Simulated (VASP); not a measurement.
SrTi2O4:

```
Sr Ti O
1.0
     2.95958    0.00000    0.00000
    -1.47979    2.56308    0.00000
     0.00000    0.00000   11.35800
Sr Ti O
1 2 4
Direct
  0.00000 0.00000 0.50000
  0.00000 0.00000 0.24697
  0.00000 0.00000 0.75303
  0.33333 0.66667 0.37049
  0.66667 0.33333 0.62951
  0.66667 0.33333 0.87145
  0.33333 0.66667 0.12855
```

The cell was generated, and may not be a known phase.

* Program: VASP 6.6.1
* Task: relaxation of cell and atoms
* Functional: PBE
* Potentials or basis: VASP PAW PBE potentials, release 64 (Sr_sv, Ti_sv, O_h)
* Cutoff: 1340 eV
* k mesh: 5 × 5 × 1
* Occupations: gaussian, width 0.15 eV
* Spin: collinear spin
* Starting moments: [0.0, 1.0, 1.0, 0.0, 0.0, 0.0, 0.0] μB

At the start: pressure 10.0 GPa; volume 12.31 Å³/atom.

**Question.** How do energy, volume and symmetry change on relaxing?

**Answer.** Over 9 steps the energy falls by 467.4 meV/atom and the volume is 13.27 Å³/atom (+7.9 %); space group P-3m1 (No. 164, to 0.1 Å) before and after; moment 1.51 μB per cell.

Step by step:
```tsv
step	energy change (eV)	largest force (eV/Å)	pressure (GPa)	volume (Å³)
1	0.0000	5.3789	10.01	86.16
2	-3.0148	0.8383	-0.63	96.05
3	-3.0683	0.5282	-0.54	94.82
4	-3.1624	0.6460	-0.36	94.40
5	-3.1890	0.9324	0.14	93.88
6	-3.2382	0.5991	-0.67	93.71
7	-3.2551	0.3373	-1.01	93.59
8	-3.2569	0.2392	-1.11	93.53
9	-3.2718	0.0597	0.08	92.92
```

Final structure:
```
CELL_PARAMETERS angstrom
2.99652 0.00000 0.00000
-1.49826 2.59506 0.00000
0.00000 0.00000 11.94946
ATOMIC_POSITIONS crystal
Sr 0.00000 0.00000 0.50000
Ti 0.00000 0.00000 0.22847
Ti 0.00000 0.00000 0.77153
O 0.33333 0.66667 0.34532
O 0.66667 0.33333 0.65468
O 0.66667 0.33333 0.85371
O 0.33333 0.66667 0.14629
```

Caveat: the k points lie up to 0.53 Å⁻¹ apart in the final cell; a moment this small can come from the mesh or the smearing; the relaxation stopped at a loose force limit of 0.08 eV/Å, so its end isn't a converged minimum.

Cost: the PBE cell relaxation behind this (7 atoms in its input) took 34 min of wall time on one MPI rank of AMD EPYC 9R45 (Zen 5). The command was `mpirun -np 1 vasp_std > vasp.out`. The host was shared, so the time is rough.
